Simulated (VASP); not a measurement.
# NiO2 (P-3m1) in VASP: a series of runs

Runs on NiO2. Level: LDA. Tasks: single point.

Program: VASP 6.6.1. These are calculated values, not measurements. Logs are shortened: lines on timing, memory, paths and dates and some standing lists are left out, and cuts for length are marked.

### Step 1. The cell of the first run

Symmetry: P-3m1, No. 164, trigonal system. Conventional cell: a = 2.848 Å, b = 2.848 Å, c = 3.959 Å, α = 90.00°, β = 90.00°, γ = 120.00°. Within 2.5 Å of Ni (site symmetry -3m) lie 6 O at 1.88 Å. O (site symmetry 3m) has 3 Ni at 1.88 Å and 3 O at 2.46 Å within 2.5 Å.

### Step 2. Single point, LDA

The input, INCAR:

```
SYSTEM = NiO2
ALGO     = Normal         ! electronic algorithm
EDIFF    = 1E-6           ! SCF threshold, eV
ENCUT    = 700            ! plane-wave cutoff, eV
GGA_COMPAT= .False.      
ISIF     = 2              ! what is computed and relaxed
ISMEAR   = 0              ! smearing method
LASPH    = .True.         ! aspherical terms in the spheres
LCHARG   = .False.        ! write CHGCAR
LREAL    = .False.        ! projectors in reciprocal space
LWAVE    = .False.        ! write WAVECAR
NBANDS   = 22             ! bands
NELM     = 120            ! most SCF steps
PREC     = Accurate       ! precision mode
SIGMA    = 0.05           ! smearing width, eV
```

The input, KPOINTS:

```
k-points
0
Gamma
  12 12 6
  0 0 0
```

The input, POSCAR:

```
NiO2
1.0
    2.8475295614      0.0000000000      0.0000000000
   -1.4237647807      2.4660329382      0.0000000000
    0.0000000000      0.0000000000      3.9594898551
Ni O
1 2
Direct
    0.0000000000      0.0000000000      0.5000000000
    0.6666666667      0.3333333333      0.7305104846
    0.3333333333      0.6666666667      0.2694895154
```

Potentials or basis: VASP PAW LDA potentials, release 64 (Ni_sv_GW, O).

Started as:

```console
cat potpaw_LDA.64/Ni_sv_GW/POTCAR potpaw_LDA.64/O/POTCAR > POTCAR
mpirun -np 1 vasp_std > vasp.out
```

OUTCAR:

```text
SYSTEM = NiO2
   EDIFF = 1E-6
   ENCUT = 700
   ISIF = 2
   ISMEAR = 0
   LASPH = .True.
   LREAL = .False.
   NELM = 120
   PREC = Accurate

 ion  position               nearest neighbor table
   1  0.000  0.000  0.500-   2 1.88   3 1.88   2 1.88   3 1.88   2 1.88   3 1.88
   2  0.667  0.333  0.731-   1 1.88   1 1.88   1 1.88
   3  0.333  0.667  0.269-   1 1.88   1 1.88   1 1.88

  LATTYP: Found a hexagonal cell.
 ALAT       =     2.8475295614
 C/A-ratio  =     1.3905000000

  Lattice vectors:

 A1 = (   2.8475295614,   0.0000000000,   0.0000000000)
 A2 = (  -1.4237647807,   2.4660329382,   0.0000000000)
 A3 = (   0.0000000000,   0.0000000000,   3.9594898551)

Analysis of symmetry for initial positions (statically):
=====================================================================
 Subroutine PRICEL returns:
 Original cell was already a primitive cell.

 Routine SETGRP: Setting up the symmetry group for a
 hexagonal supercell.

 Subroutine GETGRP returns: Found 12 space group operations
 (whereof 12 operations were pure point group operations)
 out of a pool of 24 trial point group operations.

The static configuration has the point symmetry D_3d.

Analysis of symmetry for dynamics (positions and initial velocities):
=====================================================================
 Subroutine PRICEL returns:
 Original cell was already a primitive cell.

 Routine SETGRP: Setting up the symmetry group for a
 hexagonal supercell.

 Subroutine GETGRP returns: Found 12 space group operations
 (whereof 12 operations were pure point group operations)
 out of a pool of 24 trial point group operations.

The dynamic configuration has the point symmetry D_3d.

 Subroutine INISYM returns: Found 12 space group operations
 (whereof 12 operations are pure point group operations),
 and found     1 'primitive' translations

----------------------------------------------------------------------------------------

                                     Primitive cell

  volume of cell :      27.8039

[... 75 lines left out ...]
   dimension x,y,z NGX =    28 NGY =   28 NGZ =   36
   dimension x,y,z NGXF=    56 NGYF=   56 NGZF=   72
   ions per type =               1   2
   NGX,Y,Z   is equivalent  to a cutoff of  16.35, 16.35, 15.12 a.u.
   NGXF,Y,Z  is equivalent  to a cutoff of  32.69, 32.69, 30.23 a.u.
 SYSTEM =  NiO2
   PREC   = accura    normal or accurate (medium, high low for compatibility)
   ISTART =      0    job   : 0-new  1-cont  2-samecut
   ICHARG =      2    charge: 1-file 2-atom 10-const
   ISPIN  =      1    spin polarized calculation?
   LNONCOLLINEAR =      F non collinear calculations
   LSORBIT =      F    spin-orbit coupling
   LASPH  =      T    aspherical Exc in radial PAW
   ENCUT  =  700.0 eV  51.45 Ry    7.17 a.u.   6.14  6.14  8.54*2*pi/ulx,y,z
   NELM   =    120;   NELMIN=  2; NELMDL= -5     # of ELM steps
   EDIFF  = 0.1E-05   stopping-criterion for ELM
   LREAL  =      F    real-space projection
[... 7 lines left out ...]
   TEBEG  =    0.0;   TEEND  =   0.0 temperature during run
   PSTRESS=    0.0 pullay stress
   NELECT =      30.0000    total number of electrons
   NUPDOWN=      -1.0000    fix difference up-down
   EMIN   =  10.00;   EMAX   =-10.00  energy-range for DOS
   EFERMI =   0.00;   METHOD = LEGACY
   ISMEAR =     0;   SIGMA  =   0.05  broadening in eV -4-tet -1-fermi 0-gaus
   EFERMI_NEDOS =   21; number of points for ismear=-14 and -15
   IALGO  =     38    algorithm
   IMIX   =      4    mixing-type and parameters
     AMIX     =   0.40;   BMIX     =  1.00
     AMIX_MAG =   1.60;   BMIX_MAG =  1.00
  volume/ion in A,a.u.               =       9.27        62.54
  Fermi-wavevector in a.u.,A,eV,Ry     =   1.679113  3.173063 38.360522  2.819419
  Thomas-Fermi vector in A             =   2.763082
   LORBIT       =      0    0 simple, 1 ext, 2 COOP (PROOUT), +10 PAW based schemes
   GGA     = CA    functional components
   LHFCALC =     F    Hartree Fock is set to
   AEXX    =    0.0000 exact exchange contribution
   IVDW    =     0    specifies the selected vdW correction
   LEPSILON=     F    determine dielectric tensor
   LRPA    =     F    only Hartree local field effects (RPA)
 non-spin polarized calculation
 Gauss-broadening in eV      SIGMA  =   0.05
  energy-cutoff  :      700.00
  volume of cell :       27.80
 maximum number of plane-waves:      1188
 NGX is ok and might be reduce to    28

 number of electron      29.9999989 magnetization

 Free energy of the ion-electron system (eV)
  ---------------------------------------------------
  ext. energy  EPLUGINS =         0.00000000
  ---------------------------------------------------
  free energy    TOTEN  =       -21.02536295 eV

  energy without entropy =      -21.02536295  energy(sigma->0) =      -21.02536295

 E-fermi :   3.6951     XC(G=0): -12.6008

 val. band max:        3.4636045694   @ k =   0.0833   0.0833   0.5000
 cond. band min:       3.9672021436   @ k =   0.3333   0.0000   0.3333
 fundamental gap:      0.5035975741
 Fermi energy:         3.6950598979

 k-point     1 :       0.0000    0.0000    0.0000
  band No.  band energies     occupation
      1     -99.8036      2.00000
      2     -60.8695      2.00000
      3     -60.8695      2.00000
      4     -60.5283      2.00000
      5     -16.3288      2.00000
      6     -13.2264      2.00000
[... 589 lines left out ...]
     21      20.4846      0.00000
     22      22.7181      0.00000

 [... further k-points ...]

------------------------ aborting loop because EDIFF is reached ----------------------------------------

  FORCE on cell =-STRESS in cart. coord.  units (eV):
  Direction    XX          YY          ZZ          XY          YZ          ZX
  --------------------------------------------------------------------------------------
  -------------------------------------------------------------------------------------
  Total       -2.6842843     -2.6842843     -0.8363501      0.0000000      0.0000000      0.0000000
  in kB     -154.6794967   -154.6794967    -48.1939302      0.0000000      0.0000000      0.0000000
  external PRESSURE =    -119.1843079 kB  Pullay stress =       0.0000000 kB

 VOLUME and BASIS-vectors are now :
 -----------------------------------------------------------------------------
  energy-cutoff  :      700.00
  volume of cell :       27.80
      direct lattice vectors                 reciprocal lattice vectors
     2.847529561  0.000000000  0.000000000     0.351181604  0.202754794  0.000000000
    -1.423764781  2.466032938  0.000000000     0.000000000  0.405509588  0.000000000
     0.000000000  0.000000000  3.959489855     0.000000000  0.000000000  0.252557788

 POSITION                                       TOTAL-FORCE (eV/Angst)
 -----------------------------------------------------------------------------------
      0.00000      0.00000      1.97974         0.000000      0.000000      0.000000
      1.42376      0.82201      2.89245        -0.000000      0.000000     -0.535230
     -0.00000      1.64402      1.06704        -0.000000     -0.000000      0.535230
 -----------------------------------------------------------------------------------
    total drift:                               -0.000000      0.000000      0.000000

  FREE ENERGIE OF THE ION-ELECTRON SYSTEM (eV)
  ---------------------------------------------------
  free  energy   TOTEN  =       -21.0253629493 eV

  energy  without entropy=      -21.0253629493  energy(sigma->0) =      -21.02536295
```

It took 81 s on 1 thread of AMD EPYC 9R45 (Zen 5), shared host; peak memory 0.21 GiB.

What came out:

* Free energy: -21.0254 eV
* Pressure: -11.9 GPa
* Largest force: 0.535 eV/Å
* Band gap on the k mesh: 0.50 eV (least direct gap 0.85 eV)

Forces in eV/Å, atoms in the order of the input:
```
Ni   0.000  0.000  0.000
O    0.000  0.000 -0.535
O    0.000  0.000  0.535
```

Caveat: the stress differs along the axes, from -15 to -5 GPa; the run has no spin polarisation.

### Step 3. Single point, LDA

This run uses another cell than the first one, of the same volume but with other edges.

The input, INCAR:

```
  ALGO = Normal
  EDIFF = 1E-6
  ENCUT = 700
  GGA_COMPAT = F
  ISIF = 2
  ISMEAR = 0
  LASPH = T
  LCHARG = F
  LREAL = F
  LWAVE = F
  NBANDS = 22
  NELM = 120
  PREC = Accurate
  SIGMA = 0.05
```

The input, KPOINTS:

```
k-points
0
Gamma
  12 12 6
```

The input, POSCAR:

```
NiO2
1.0
    2.8038519370      0.0000000000      0.0000000000
   -1.4019259685      2.4282070059      0.0000000000
    0.0000000000      0.0000000000      4.0838103463
Ni O
1 2
Direct
    0.0000000000      0.0000000000      0.5000000000
    0.6666666667      0.3333333333      0.7423978784
    0.3333333333      0.6666666667      0.2576021216
```

Potentials or basis: VASP PAW LDA potentials, release 64 (Ni_sv_GW, O).

Started as:

```console
cat potpaw_LDA.64/Ni_sv_GW/POTCAR potpaw_LDA.64/O/POTCAR > POTCAR
mpirun -np 1 vasp_std > vasp.out
```

Wall time 70 s (1 thread of AMD EPYC 9R45 (Zen 5), shared host); peak memory 0.2 GiB.

The run converged. Its results:

| Property | Result |
| --- | --- |
| Free energy | -20.9535 eV |
| Pressure | -15.8 GPa |
| Largest force | 1.529 eV/Å |
| Band gap on the k mesh | 0.52 eV (least direct gap 0.66 eV) |

Forces on the atoms (eV/Å):
```
Ni   0.000  0.000  0.000
O    0.000  0.000 -1.529
O    0.000  0.000  1.529
```

Stress tensor (GPa, compression positive):
```
-15.43   0.00   0.00
  0.00 -15.43   0.00
  0.00   0.00 -16.40
```

Levels at points of the mesh, in eV from the valence-band top:
| k point | band 12 | band 13 | band 14 | band 15 | band 16 | band 17 | band 18 | band 19 |
| --- | --- | --- | --- | --- | --- | --- | --- | --- |
| (0.00, 0.00, 0.00) | -1.18 | -1.18 | -0.76 | -0.27 | 1.71 | 1.71 | 7.52 | 10.53 |
| (0.50, 0.00, 0.00) | -2.98 | -1.81 | -1.77 | -1.10 | 1.22 | 1.87 | 12.05 | 12.60 |
| (0.00, 0.00, 0.50) | -2.23 | -1.39 | -1.39 | -0.23 | 1.91 | 1.91 | 9.60 | 10.15 |
| (0.50, 0.00, 0.50) | -1.88 | -1.78 | -1.39 | -1.24 | 1.32 | 1.53 | 11.11 | 12.52 |

Caveat: the cell stands under tension; the run has no spin polarisation; forces of over 1 eV/Å act on the atoms, so gaps and moduli don't describe the material at rest. A k mesh can miss the band edges.
